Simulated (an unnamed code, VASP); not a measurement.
**Two plane-wave programs on Pt**

INCAR

```
ALGO = Normal
EDIFF = 1E-6
ENCUT = 500
GGA = PS
GGA_COMPAT = F
ISIF = 2
ISMEAR = 0
LASPH = T
LCHARG = T
LELF = T
LREAL = F
LVHAR = T
LWAVE = F
NBANDS = 11
NELM = 120
PREC = Accurate
SIGMA = 0.1
```

File KPOINTS:

```
k-points
0
Gamma
  9 9 9
```

POSCAR

```
Pt
1.0
    1.5039051502      0.8682800433      1.9420365441
   -1.5039051502      0.8682800433      1.9420365441
    0.0000000000     -1.7365600866      1.9420365441
Pt
1
Direct
    0.0000000000      0.0000000000      0.0000000000
```

Input for the unnamed code:

```yaml
crystal:
  lattice:
    - [1.5039051502, 0.8682800433, 1.9420365441]
    - [-1.5039051502, 0.8682800433, 1.9420365441]
    - [0.0, -1.7365600866, 1.9420365441]
  atoms:
    - { symbol: Pt, position: [0.0, 0.0, 0.0] }
basis:
  ecutwfc: 420
kpoints:
  mp_grid: { grid: [9, 9, 9] }
hamiltonian:
  xc: pbesol
scf:
  occupations: { method: gaussian, width: 0.1 }
  lower_state_search: "off"
output:
  forces: true
  stress: true
  eigenvalues: true
```

Alike in both runs: task single point; functional PBEsol; k mesh 9 × 9 × 9; occupations gaussian, width 0.1 eV; no spin polarisation.

|  | VASP | unnamed code |
| --- | --- | --- |
| version | VASP 6.6.1 | unnamed code |
| potentials or method | VASP PAW PBE potentials, release 64 (Pt), cutoff 500 eV | scalar-relativistic, plane waves, PAW |
| valence electrons in the cell | 10 | 18 |

VASP gave:

| Property | Result |
| --- | --- |
| gap on the k mesh at the Fermi level (eV) | none |
| pressure (GPa) | 9.6 |
| traceless stress, the component that is largest in VASP (GPa) | 25.19 |

**Question.** What did the unnamed code give for the same quantities?

**Answer.** gap on the k mesh at the Fermi level (eV): none; pressure (GPa): 10.0; traceless stress, the component that is largest in VASP (GPa): 25.33.

VASP's potentials were made for PBE, not for PBEsol. A gap of «none» marks a metal or a gap that the smearing closes. VASP's potentials hold 10 valence electrons a cell and the unnamed code's 18, so a difference there can come from the potentials and not from the codes.

Spin-orbit coupling is off throughout.
